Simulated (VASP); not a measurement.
# Ge (I4_1/amd) in VASP: vibrations by perturbation theory with LDA

Aim: the vibrations by perturbation theory of Ge with LDA.

Everything below comes from runs of VASP 6.6.1. Logs are shortened: lines on timing, memory, paths and dates and some standing lists are left out, and cuts for length are marked.

### Step 1. The cell of the first run

It takes space group I4_1/amd (No. 141, tetragonal). The conventional cell has a = 5.149 Å, b = 5.149 Å, c = 2.795 Å, α = 90.00°, β = 90.00°, γ = 90.00°. Within 3.5 Å of Ge (site symmetry -4m2) lie 10 Ge at 2.67 to 3.32 Å.

### Step 2. Vibrations by perturbation theory, LDA

The input, INCAR:

```
ALGO = Normal ; EDIFF = 1E-8
ENCUT = 520 ; GGA = CA
IBRION = 8 ; ISIF = 2
ISMEAR = 0 ; LASPH = T
LCHARG = T ; LREAL = F
LWAVE = F ; NBANDS = 21
NELM = 80 ; NSW = 1
PREC = Accurate ; SIGMA = 0.1
```

The input, KPOINTS:

```
k-points
0
Gamma
  14 14 14
```

The input, POSCAR:

```
Ge
1.0
   -2.5744900000      2.5744900000      1.3974130000
    2.5744900000     -2.5744900000      1.3974130000
    2.5744900000      2.5744900000     -1.3974130000
Ge
2
Direct
    0.2500000000      0.7500000000      0.5000000000
    0.5000000000      0.5000000000      0.0000000000
```

Potentials or basis: VASP PAW LDA potentials, release 64 (Ge_d).

Run with:

```sh
> cat potpaw_LDA.64/Ge_d/POTCAR > POTCAR
> mpirun -np 1 vasp_std > vasp.out
```

OUTCAR:

```text
EDIFF = 1E-8
   ENCUT = 520
   GGA = CA
   IBRION = 8
   ISIF = 2
   ISMEAR = 0
   LASPH = T
   LREAL = F
   NELM = 80
   NSW = 1
   PREC = Accurate

 ion  position               nearest neighbor table
   1  0.250  0.750  0.500-   2 2.67   2 2.67   2 2.67   2 2.67
   2  0.500  0.500  0.000-   1 2.67   1 2.67   1 2.67   1 2.67

  LATTYP: Found a body centered tetragonal cell.
 ALAT       =     5.1489800000
 C/A-ratio  =     0.5427921647

  Lattice vectors:

 A1 = (  -2.5744900000,   2.5744900000,   1.3974130000)
 A2 = (   2.5744900000,  -2.5744900000,   1.3974130000)
 A3 = (   2.5744900000,   2.5744900000,  -1.3974130000)

Analysis of symmetry for initial positions (statically):
=====================================================================
 Subroutine PRICEL returns:
 Original cell was already a primitive cell.

 Routine SETGRP: Setting up the symmetry group for a
 body centered tetragonal supercell.

 Subroutine GETGRP returns: Found 16 space group operations
 (whereof  8 operations were pure point group operations)
 out of a pool of 16 trial point group operations.

The static configuration has the point symmetry D_2d.
 The point group associated with its full space group is D_4h.

Analysis of symmetry for dynamics (positions and initial velocities):
=====================================================================
 Subroutine PRICEL returns:
 Original cell was already a primitive cell.

 Routine SETGRP: Setting up the symmetry group for a
 body centered tetragonal supercell.

 Subroutine GETGRP returns: Found 16 space group operations
 (whereof  8 operations were pure point group operations)
 out of a pool of 16 trial point group operations.

The dynamic configuration has the point symmetry D_2d.
 The point group associated with its full space group is D_4h.

 Subroutine INISYM returns: Found 16 space group operations
 (whereof  8 operations are pure point group operations),
 and found     1 'primitive' translations

----------------------------------------------------------------------------------------

                                     Primitive cell

  volume of cell :      37.0482

  direct lattice vectors                    reciprocal lattice vectors
    -2.574490000  2.574490000  1.397413000     0.000000000  0.194213223  0.357804028
     2.574490000 -2.574490000  1.397413000     0.194213223  0.000000000  0.357804028
     2.574490000  2.574490000 -1.397413000     0.194213223  0.194213223  0.000000000

  length of vectors
     3.899841101  3.899841101  3.899841101     0.407114847  0.407114847  0.274658974

  position of ions in fractional coordinates (direct lattice)
     0.250000000  0.750000000  0.500000000
     0.500000000  0.500000000  0.000000000

  ion indices of the primitive-cell ions
   primitive index   ion index
                 1           1
                 2           2

----------------------------------------------------------------------------------------

 KPOINTS: k-points

Automatic generation of k-mesh.
 Grid dimensions read from file:
 generate k-points for:   14   14   14

 Generating k-lattice:

  Cartesian coordinates                     Fractional coordinates (reciprocal lattice)
     0.000000000  0.013872373  0.025557431     0.071428571  0.000000000  0.000000000
     0.013872373  0.000000000  0.025557431     0.000000000  0.071428571  0.000000000
     0.013872373  0.013872373  0.000000000     0.000000000  0.000000000  0.071428571

[... 81 lines left out ...]
   GGA     = CA    functional components
   LHFCALC =     F    Hartree Fock is set to
   AEXX    =    0.0000 exact exchange contribution
   IVDW    =     0    specifies the selected vdW correction
   LEPSILON=     F    determine dielectric tensor
   LRPA    =     F    only Hartree local field effects (RPA)
 non-spin polarized calculation
 Gauss-broadening in eV      SIGMA  =   0.10
  energy-cutoff  :      520.00
  volume of cell :       37.05
 maximum number of plane-waves:      1015
 NGX is ok and might be reduce to    30

--------------------------------------- Ionic step        1  -------------------------------------------

 number of electron      28.0000028 magnetization

 Free energy of the ion-electron system (eV)
  ---------------------------------------------------
  ext. energy  EPLUGINS =         0.00000000
  ---------------------------------------------------
  free energy    TOTEN  =       -10.01493122 eV

  energy without entropy =      -10.00994438  energy(sigma->0) =      -10.01243780

 E-fermi :   6.4944     XC(G=0): -11.6056

 val. band max:        6.4928926857   @ k =  -0.2143   0.2857   0.2143
 cond. band min:       6.4977074246   @ k =   0.3571   0.2143  -0.0000
 fundamental gap:      0.0048147389
 Fermi energy:         6.4943725188

 k-point     1 :       0.0000    0.0000    0.0000
  band No.  band energies     occupation
      1     -18.3143      2.00000
      2     -18.2684      2.00000
      3     -18.2381      2.00000
      4     -18.2360      2.00000
      5     -18.1308      2.00000
      6     -18.1308      2.00000
[... 565 lines left out ...]
     20      16.0655      0.00000
     21      17.4836      0.00000

 [... further k-points ...]

------------------------ aborting loop because EDIFF is reached ----------------------------------------

  FORCE on cell =-STRESS in cart. coord.  units (eV):
  Direction    XX          YY          ZZ          XY          YZ          ZX
  --------------------------------------------------------------------------------------
  -------------------------------------------------------------------------------------
  Total       -0.7195720     -0.7195720     -0.3107982      0.0000000      0.0000000      0.0000000
  in kB      -31.1184284    -31.1184284    -13.4406990      0.0000000      0.0000000      0.0000000
  external PRESSURE =     -25.2258519 kB  Pullay stress =       0.0000000 kB

 VOLUME and BASIS-vectors are now :
 -----------------------------------------------------------------------------
  energy-cutoff  :      520.00
  volume of cell :       37.05
      direct lattice vectors                 reciprocal lattice vectors
    -2.574490000  2.574490000  1.397413000     0.000000000  0.194213223  0.357804028
     2.574490000 -2.574490000  1.397413000     0.194213223  0.000000000  0.357804028
     2.574490000  2.574490000 -1.397413000     0.194213223  0.194213223  0.000000000

 POSITION                                       TOTAL-FORCE (eV/Angst)
 -----------------------------------------------------------------------------------
      2.57449      0.00000      0.69871         0.000000     -0.000000      0.000000
      0.00000      0.00000      1.39741        -0.000000      0.000000     -0.000000
 -----------------------------------------------------------------------------------
    total drift:                                0.000000     -0.000000      0.000000

  FREE ENERGIE OF THE ION-ELECTRON SYSTEM (eV)
  ---------------------------------------------------
  free  energy   TOTEN  =       -10.0149312156 eV

  energy  without entropy=      -10.0099443787  energy(sigma->0) =      -10.01243780

[... ionic steps 2 to 3 ...]

--------------------------------------- Ionic step        4  -------------------------------------------

------------------------ aborting loop because EDIFF is reached ----------------------------------------

[... ionic steps 5 to 5 ...]

--------------------------------------- Ionic step        6  -------------------------------------------

 Free energy of the ion-electron system (eV)
  ---------------------------------------------------
  ---------------------------------------------------
  free energy    TOTEN  =        -0.18498382 eV

  energy without entropy =       -0.18498382

------------------------ aborting loop because EDIFF is reached ----------------------------------------

 INTERNAL STRAIN TENSOR  FOR ION    1  DIRECTION 3   (eV/Angst):
 -----------------------------------------------------------------------------
     2.29045  0.00000  0.00000
     0.00000 -2.29499  0.00000
     0.00000  0.00000 -0.00277

 INTERNAL STRAIN TENSOR FOR ION    2 for displacements in x,y,z  (eV/Angst):
          X           Y           Z          XY          YZ          ZX
  --------------------------------------------------------------------------------
  x     0.00000     0.00000     0.00000     0.00000     0.00000    -1.34966
  y     0.00000     0.00000     0.00000     0.00000     1.21724     0.00000
  z    -2.29272     2.29272     0.00000     0.00000     0.00000     0.00000

 SECOND DERIVATIVES (NOT SYMMETRIZED)
 ------------------------------------
               1X          1Y          1Z          2X          2Y          2Z
  1X    -3.443659    0.000000    0.000000    3.443659    0.000000    0.000000
  1Y     0.000000   -3.443659    0.000000    0.000000    3.443659    0.000000
  1Z     0.000000    0.000000   -0.618707    0.000000    0.000000    0.618707
  2X     3.443659    0.000000    0.000000   -3.443659    0.000000    0.000000
  2Y     0.000000    3.443659    0.000000    0.000000   -3.443659    0.000000
  2Z     0.000000    0.000000    0.618707    0.000000    0.000000   -0.618707

 Eigenvectors and eigenvalues of the dynamical matrix
 ----------------------------------------------------

   1 f  =    4.814792 THz    30.252233 2PiTHz  160.604187 cm-1    19.912372 meV
             X         Y         Z           dx          dy          dz
      2.574490  0.000000  0.698707    -0.162460   -0.688191    0.000000
      0.000000  0.000000  1.397413     0.162460    0.688191    0.000000
[... 16 lines left out ...]
   5 f  =    0.000000 THz     0.000000 2PiTHz    0.000000 cm-1     0.000000 meV
             X         Y         Z           dx          dy          dz
      2.574490  0.000000  0.698707     0.707107    0.000000    0.000000
      0.000000  0.000000  1.397413     0.707107    0.000000    0.000000

   6 f/i=    0.000000 THz     0.000000 2PiTHz    0.000000 cm-1     0.000000 meV
             X         Y         Z           dx          dy          dz
      2.574490  0.000000  0.698707     0.000000   -0.027459    0.706573
      0.000000  0.000000  1.397413     0.000000   -0.027459    0.706573

--------------------------------------------------------------------------------------------------------

 ELASTIC MODULI CONTR FROM IONIC RELAXATION (kBar)
 Direction    XX          YY          ZZ          XY          YZ          ZX
 --------------------------------------------------------------------------------
 XX        -367.4183    367.4183      0.0000      0.0000      0.0000      0.0000
 YY         367.4183   -367.4183      0.0000      0.0000     -0.0000     -0.0000
 ZZ           0.0000      0.0000      0.0000      0.0000      0.0000      0.0000
 XY           0.0000      0.0000      0.0000      0.0000      0.0000      0.0000
 YZ           0.0000     -0.0000      0.0000      0.0000    -18.6069      0.0000
 ZX           0.0000     -0.0000      0.0000      0.0000      0.0000    -22.8754
 --------------------------------------------------------------------------------
```

Wall time 40 min (1 thread of AMD EPYC (Zen 3), shared host); peak memory 1 GiB.

Results:

```yaml
Highest_phonon_frequency_at_Γ: 161 cm⁻¹
```

Phonon frequencies in cm⁻¹ (negative: imaginary):
| q point | frequencies |
| --- | --- |
| (0.000, 0.000, 0.000) | 0 0 0 68 161 161 |

Caveat: the cell stands under pressure or tension, which shifts response properties.
